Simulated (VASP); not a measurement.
# BeS (R3m) in VASP: notebook

Aim: see how the results for BeS move with the level of theory and the settings. Levels: PBE, r2SCAN. Tasks: single point.

All numbers are computed with VASP 6.6.1; they aren't measurements. Logs are shortened: lines on timing, memory, paths and dates and some standing lists are left out, and cuts for length are marked.

**1. The cell of the first run**

Symmetry: R3m, No. 160, trigonal system. The conventional cell has a = 3.580 Å, b = 3.580 Å, c = 8.315 Å, α = 90.00°, β = 90.00°, γ = 120.00°. Within 2.8 Å of Be (site symmetry 3m) lie 4 S at 2.10 to 2.17 Å. Within 2.8 Å of S (site symmetry 3m) lie 4 Be at 2.10 to 2.17 Å.

**2. Single point, PBE (epitaxial 111 strain +4.0%)**

Input file INCAR:

```
PREC = Accurate
ENCUT = 520
EDIFF = 1E-7
ISMEAR = -1
SIGMA = 0.02
LREAL = False
LASPH = True
NELM = 100
ALGO = Normal
ISIF = 2
LWAVE = False
LCHARG = False
GGA = PE
NBANDS = 11
```

Input file KPOINTS:

```
regular mesh
0
Gamma
  10 10 10
```

Input file POSCAR:

```
BeS
1.0
   -0.0875525199      2.4441259597      2.4441259597
    2.4441259597     -0.0875525199      2.4441259597
    2.4441259597      2.4441259597     -0.0875525199
Be S
1 1
Direct
   -0.0014477781     -0.0014477781     -0.0014477781
    0.2514477781      0.2514477781      0.2514477781
```

Potentials or basis: VASP PAW PBE potentials, release 64 (Be, S).

The run is started by

```bash
cat potpaw_PBE.64/Be/POTCAR potpaw_PBE.64/S/POTCAR > POTCAR
mpirun -np 1 vasp_std > vasp.out
```

OUTCAR:

```text
PREC = Accurate
   ENCUT = 520
   EDIFF = 1E-7
   ISMEAR = -1
   LREAL = False
   LASPH = True
   NELM = 100
   ISIF = 2
   GGA = PE

 ion  position               nearest neighbor table
   1  0.999  0.999  0.999-   2 2.10   2 2.17   2 2.17   2 2.17
   2  0.251  0.251  0.251-   1 2.10   1 2.17   1 2.17   1 2.17

  LATTYP: Found a trigonal (rhomboedric) cell.
 ALAT       =     3.4576247421
 COS(alpha) =     0.4638807699

  Lattice vectors:

 A1 = (  -0.0875525199,   2.4441259597,   2.4441259597)
 A2 = (   2.4441259597,  -0.0875525199,   2.4441259597)
 A3 = (   2.4441259597,   2.4441259597,  -0.0875525199)

Analysis of symmetry for initial positions (statically):
=====================================================================
 Subroutine PRICEL returns:
 Original cell was already a primitive cell.

 Routine SETGRP: Setting up the symmetry group for a
 trigonal (rhombohedral) supercell.

 Subroutine GETGRP returns: Found  6 space group operations
 (whereof  6 operations were pure point group operations)
 out of a pool of 12 trial point group operations.

The static configuration has the point symmetry C_3v.

Analysis of symmetry for dynamics (positions and initial velocities):
=====================================================================
 Subroutine PRICEL returns:
 Original cell was already a primitive cell.

 Routine SETGRP: Setting up the symmetry group for a
 trigonal (rhombohedral) supercell.

 Subroutine GETGRP returns: Found  6 space group operations
 (whereof  6 operations were pure point group operations)
 out of a pool of 12 trial point group operations.

The dynamic configuration has the point symmetry C_3v.

 Subroutine INISYM returns: Found  6 space group operations
 (whereof  6 operations are pure point group operations),
 and found     1 'primitive' translations

----------------------------------------------------------------------------------------

                                     Primitive cell

  volume of cell :      30.7696

  direct lattice vectors                    reciprocal lattice vectors
    -0.087552520  2.444125960  2.444125960    -0.193895583  0.201099282  0.201099282
     2.444125960 -0.087552520  2.444125960     0.201099282 -0.193895583  0.201099282
     2.444125960  2.444125960 -0.087552520     0.201099282  0.201099282 -0.193895583

  length of vectors
     3.457624742  3.457624742  3.457624742     0.344205374  0.344205374  0.344205374

  position of ions in fractional coordinates (direct lattice)
     0.998552222  0.998552222  0.998552222
     0.251447778  0.251447778  0.251447778

  ion indices of the primitive-cell ions
   primitive index   ion index
                 1           1
                 2           2

----------------------------------------------------------------------------------------

 KPOINTS: regular mesh

Automatic generation of k-mesh.
 Grid dimensions read from file:
 generate k-points for:   10   10   10

 Generating k-lattice:

  Cartesian coordinates                     Fractional coordinates (reciprocal lattice)
    -0.019389558  0.020109928  0.020109928     0.100000000  0.000000000  0.000000000
     0.020109928 -0.019389558  0.020109928     0.000000000  0.100000000  0.000000000
     0.020109928  0.020109928 -0.019389558     0.000000000  0.000000000  0.100000000

  Length of vectors
     0.034420537  0.034420537  0.034420537

  Shift w.r.t. Gamma in fractional coordinates (k-lattice)
     0.000000000  0.000000000  0.000000000

 Subroutine IBZKPT returns following result:
 ===========================================

 Found    116 irreducible k-points:

 Following reciprocal coordinates:
            Coordinates               Weight
  0.000000  0.000000  0.000000      1.000000
  0.100000  0.000000  0.000000      6.000000
  0.200000  0.000000  0.000000      6.000000
  0.300000 -0.000000 -0.000000      6.000000
  0.400000  0.000000  0.000000      6.000000
  0.500000  0.000000 -0.000000      3.000000
[... 16 lines left out ...]
  0.300000  0.300000  0.000000      6.000000
  0.400000  0.300000  0.000000     12.000000
 [... further k-points ...]
   k-points           NKPTS =    116   k-points in BZ     NKDIM =    116   number of bands    NBANDS=     11
   number of dos      NEDOS =    301   number of ions     NIONS =      2
   total plane-waves  NPLWV =  21952
   dimension x,y,z NGX =    28 NGY =   28 NGZ =   28
   dimension x,y,z NGXF=    56 NGYF=   56 NGZF=   56
   ions per type =               1   1
   NGX,Y,Z   is equivalent  to a cutoff of  13.46, 13.46, 13.46 a.u.
   NGXF,Y,Z  is equivalent  to a cutoff of  26.93, 26.93, 26.93 a.u.
 SYSTEM =  unknown system
   PREC   = accura    normal or accurate (medium, high low for compatibility)
   ISTART =      0    job   : 0-new  1-cont  2-samecut
   ICHARG =      2    charge: 1-file 2-atom 10-const
   ISPIN  =      1    spin polarized calculation?
   LNONCOLLINEAR =      F non collinear calculations
   LSORBIT =      F    spin-orbit coupling
   LASPH  =      T    aspherical Exc in radial PAW
   ENCUT  =  520.0 eV  38.22 Ry    6.18 a.u.   6.43  6.43  6.43*2*pi/ulx,y,z
   NELM   =    100;   NELMIN=  2; NELMDL= -5     # of ELM steps
   EDIFF  = 0.1E-06   stopping-criterion for ELM
   LREAL  =      F    real-space projection
   EDIFFG = 0.1E-05   stopping-criterion for IOM
   NSW    =      0    number of steps for IOM
   IBRION =     -1    ionic relax: 0-MD 1-quasi-New 2-CG
   NFREE  =      0    steps in history (QN), initial steepest desc. (CG)
   ISIF   =      2    stress and relaxation
   ISYM   =      2    0-nonsym 1-usesym 2-fastsym
   POTIM  = 0.5000    time-step for ionic-motion
   TEBEG  =    0.0;   TEEND  =   0.0 temperature during run
   PSTRESS=    0.0 pullay stress
   NELECT =       8.0000    total number of electrons
   NUPDOWN=      -1.0000    fix difference up-down
   EMIN   =  10.00;   EMAX   =-10.00  energy-range for DOS
   EFERMI =   0.00;   METHOD = LEGACY
   ISMEAR =    -1;   SIGMA  =   0.02  broadening in eV -4-tet -1-fermi 0-gaus
   EFERMI_NEDOS =   21; number of points for ismear=-14 and -15
   IALGO  =     38    algorithm
   IMIX   =      4    mixing-type and parameters
     AMIX     =   0.40;   BMIX     =  1.00
     AMIX_MAG =   1.60;   BMIX_MAG =  1.00
  volume/ion in A,a.u.               =      15.38       103.82
  Fermi-wavevector in a.u.,A,eV,Ry     =   1.044875  1.974527 14.854344  1.091764
  Thomas-Fermi vector in A             =   2.179646
   LORBIT       =      0    0 simple, 1 ext, 2 COOP (PROOUT), +10 PAW based schemes
   GGA     = PE    functional components
[... 5 lines left out ...]
 non-spin polarized calculation
  energy-cutoff  :      520.00
  volume of cell :       30.77
 maximum number of plane-waves:       857
 NGX is ok and might be reduce to    28
   NGX = 13   NGY = 13   NGZ = 13

 number of electron       8.0000001 magnetization

 Free energy of the ion-electron system (eV)
  ---------------------------------------------------
  ext. energy  EPLUGINS =         0.00000000
  ---------------------------------------------------
  free energy    TOTEN  =        -9.95866708 eV

  energy without entropy =       -9.95866708  energy(sigma->0) =       -9.95866708

 E-fermi :   4.0099     XC(G=0):  -9.4205

 val. band max:        3.6044481839   @ k =   0.0000   0.0000   0.0000
 cond. band min:       6.6515614392   @ k =   0.5000   0.5000  -0.0000
 fundamental gap:      3.0471132552
 Fermi energy:         4.0098863357

 k-point     1 :       0.0000    0.0000    0.0000
  band No.  band energies     occupation
      1      -9.7865      2.00000
      2       3.3350      2.00000
      3       3.3350      2.00000
      4       3.6044      2.00000
      5       8.4303      0.00000
      6       8.8988      0.00000
      7       8.8988      0.00000
      8       9.8298      0.00000
      9      16.1069      0.00000
     10      16.1069      0.00000
     11      17.7361      0.00000

 k-point     2 :       0.1000    0.0000    0.0000
  band No.  band energies     occupation
      1      -9.6871      2.00000
      2       2.5847      2.00000
      3       3.2353      2.00000
      4       3.4596      2.00000
      5       8.6714      0.00000
      6       9.1071      0.00000
      7       9.4471      0.00000
      8      10.0493      0.00000
      9      15.5788      0.00000
     10      15.7286      0.00000
     11      17.7810      0.00000

 k-point     3 :       0.2000    0.0000    0.0000
  band No.  band energies     occupation
      1      -9.4056      2.00000
      2       1.0726      2.00000
      3       3.0044      2.00000
      4       3.1833      2.00000
      5       8.7820      0.00000
      6       9.5551      0.00000
      7      10.0948      0.00000
      8      11.2792      0.00000
      9      15.0021      0.00000
     10      15.4079      0.00000
     11      17.5866      0.00000

 k-point     4 :       0.3000   -0.0000   -0.0000
  band No.  band energies     occupation
      1      -9.0016      2.00000
      2      -0.4081      2.00000
      3       2.7636      2.00000
      4       2.8977      2.00000
      5       8.7828      0.00000
      6       9.8620      0.00000
      7      10.3329      0.00000
      8      12.7910      0.00000
      9      15.2298      0.00000
     10      15.9054      0.00000
     11      17.3350      0.00000

 k-point     5 :       0.4000    0.0000    0.0000
  band No.  band energies     occupation
      1      -8.6074      2.00000
      2      -1.4972      2.00000
      3       2.5949      2.00000
      4       2.6964      2.00000
      5       8.7516      0.00000
      6       9.8980      0.00000
      7      10.3370      0.00000
      8      13.8758      0.00000
      9      16.3577      0.00000
     10      16.9208      0.00000
     11      17.7953      0.00000
[... 211 lines left out ...]
 k-point    21 :      -0.3000    0.2000   -0.0000
  band No.  band energies     occupation
      1      -8.4983      2.00000
      2      -0.8577      2.00000
      3       0.8640      2.00000
      4       2.5450      2.00000
      5       9.3974      0.00000
      6      10.8227      0.00000
      7      11.2937      0.00000
      8      12.8410      0.00000
      9      14.9435      0.00000
     10      16.2928      0.00000
     11      18.9431      0.00000

 k-point    22 :      -0.2000    0.2000    0.0000
  band No.  band energies     occupation
      1      -8.8753      2.00000
      2      -0.0309      2.00000
      3       1.2614      2.00000
      4       2.9008      2.00000
      5       9.6384      0.00000
      6      10.5104      0.00000
      7      10.7454      0.00000
      8      11.9079      0.00000
      9      14.2954      0.00000
     10      17.1235      0.00000
     11      18.0106      0.00000

 k-point    23 :       0.3000    0.3000    0.0000
  band No.  band energies     occupation
      1      -8.6974      2.00000
      2       0.1955      2.00000
      3       1.4790      2.00000
      4       1.8419      2.00000
      5       7.5624      0.00000
      6       9.4122      0.00000
      7      12.7307      0.00000
      8      12.7417      0.00000
      9      15.0079      0.00000
     10      17.8354      0.00000
     11      20.1151      0.00000

 k-point    24 :       0.4000    0.3000    0.0000
  band No.  band energies     occupation
      1      -8.3778      2.00000
      2      -0.4892      2.00000
      3       1.0884      2.00000
      4       1.6451      2.00000
      5       7.5852      0.00000
      6       9.2245      0.00000
      7      13.0285      0.00000
      8      13.4469      0.00000
      9      16.3612      0.00000
     10      18.4615      0.00000
     11      19.6788      0.00000

 [... further k-points ...]
[... 5 lines left out ...]
  --------------------------------------------------------------------------------------
  -------------------------------------------------------------------------------------
  Total       -0.9202326     -0.9202326     -0.9202326      0.4975996      0.4975996      0.4975996
  in kB      -47.9166649    -47.9166649    -47.9166649     25.9100954     25.9100954     25.9100954
  external PRESSURE =     -47.9166649 kB  Pullay stress =       0.0000000 kB

 VOLUME and BASIS-vectors are now :
 -----------------------------------------------------------------------------
  energy-cutoff  :      520.00
  volume of cell :       30.77
      direct lattice vectors                 reciprocal lattice vectors
    -0.087552520  2.444125960  2.444125960    -0.193895583  0.201099282  0.201099282
     2.444125960 -0.087552520  2.444125960     0.201099282 -0.193895583  0.201099282
     2.444125960  2.444125960 -0.087552520     0.201099282  0.201099282 -0.193895583

 POSITION                                       TOTAL-FORCE (eV/Angst)
 -----------------------------------------------------------------------------------
      4.79375      4.79375      4.79375        -0.009192     -0.009192     -0.009192
      1.20713      1.20713      1.20713         0.009192      0.009192      0.009192
 -----------------------------------------------------------------------------------
    total drift:                               -0.000027     -0.000027     -0.000027

  FREE ENERGIE OF THE ION-ELECTRON SYSTEM (eV)
  ---------------------------------------------------
  free  energy   TOTEN  =        -9.9586670809 eV

  energy  without entropy=       -9.9586670809  energy(sigma->0) =       -9.95866708
```

Run time: 37 s. Hardware: 1 thread of Intel Xeon 6975P-C, shared host; peak memory 0.17 GiB.

What came out:

```
Free energy            : -9.9587 eV
Pressure               : -4.8 GPa
Largest force          : 0.016 eV/Å
Band gap on the k mesh : 3.05 eV, indirect (least direct gap 4.83 eV)
```

Forces in eV/Å, atoms in the order of the input:
```
Be  -0.009 -0.009 -0.009
S    0.009  0.009  0.009
```

Stress tensor (GPa, compression positive):
```
-4.79  2.59  2.59
 2.59 -4.79  2.59
 2.59  2.59 -4.79
```

Caveat: the cell differs from its parent crystal (epitaxial 111 strain +4.0%). A k mesh can miss the band edges.

**3. Single point, r2SCAN (epitaxial 111 strain -4.0%)**

Input file POSCAR:

```
BeS
1.0
    0.0898538628      2.4267878440      2.4267878440
    2.4267878440      0.0898538628      2.4267878440
    2.4267878440      2.4267878440      0.0898538628
Be S
1 1
Direct
    0.0021169931      0.0021169931      0.0021169931
    0.2478830069      0.2478830069      0.2478830069
```

Input file INCAR.step1:

```
SYSTEM = BeS
PREC = Accurate ; ENCUT = 520
ISMEAR = 0 ; SIGMA = 0.01
LREAL = .False. ; LASPH = .True.
NELM = 60 ; NBANDS = 11
GGA = PE ; ALGO = Normal
EDIFF = 1E-4 ; LWAVE = .True.
LCHARG = .False.
```

Input file INCAR.step2:

```
SYSTEM = BeS
PREC = Accurate ; ENCUT = 520
EDIFF = 1E-6 ; ISMEAR = 0
SIGMA = 0.01 ; LREAL = .False.
LASPH = .True. ; NELM = 60
ALGO = Normal ; ISIF = 2
LWAVE = .False. ; LCHARG = .False.
METAGGA = R2SCAN ; LMIXTAU = .True.
NBANDS = 11 ; ISTART = 1
```

Input file KPOINTS:

```
regular mesh
0
Gamma
  10 10 10
  0 0 0
```

Potentials or basis: VASP PAW PBE potentials, release 64 (Be, S).

The run is started by

```bash
cat potpaw_PBE.64/Be/POTCAR potpaw_PBE.64/S/POTCAR > POTCAR
cp INCAR.step1 INCAR
mpirun -np 1 vasp_std > vasp.out
cp INCAR.step2 INCAR
mpirun -np 1 vasp_std > vasp.out
```

Wall time 2 min (1 thread of Intel Xeon 6975P-C, shared host); peak memory 0.18 GiB.

It converged, with:

```
Free energy            : -14.7080 eV
Pressure               : 7.7 GPa
Band gap on the k mesh : 3.20 eV, indirect (least direct gap 5.28 eV)
```

Stress tensor (GPa, compression positive):
```
 7.74 -3.70 -3.70
-3.70  7.74 -3.70
-3.70 -3.70  7.74
```

Levels at points of the mesh, in eV from the valence-band top:
```tsv
k point	band 1	band 2	band 3	band 4	band 5	band 6	band 7	band 8
(0.00, 0.00, 0.00)	-14.89	-0.56	0.00	0.00	5.28	6.30	6.30	7.25
(0.50, 0.00, 0.00)	-12.95	-6.51	-1.55	-1.31	5.89	6.68	7.03	11.99
(0.50, 0.50, 0.00)	-12.41	-5.69	-3.35	-2.83	3.20	5.19	13.88	14.09
(0.50, 0.50, 0.50)	-13.30	-6.59	-0.98	-0.98	6.62	7.24	7.24	12.38
```

Caveat: the cell differs from its parent crystal (epitaxial 111 strain -4.0%); the PAW data sets were made with another functional, which shifts forces and pressure a little. A k mesh can miss the band edges.

[end of part 1 of 2]
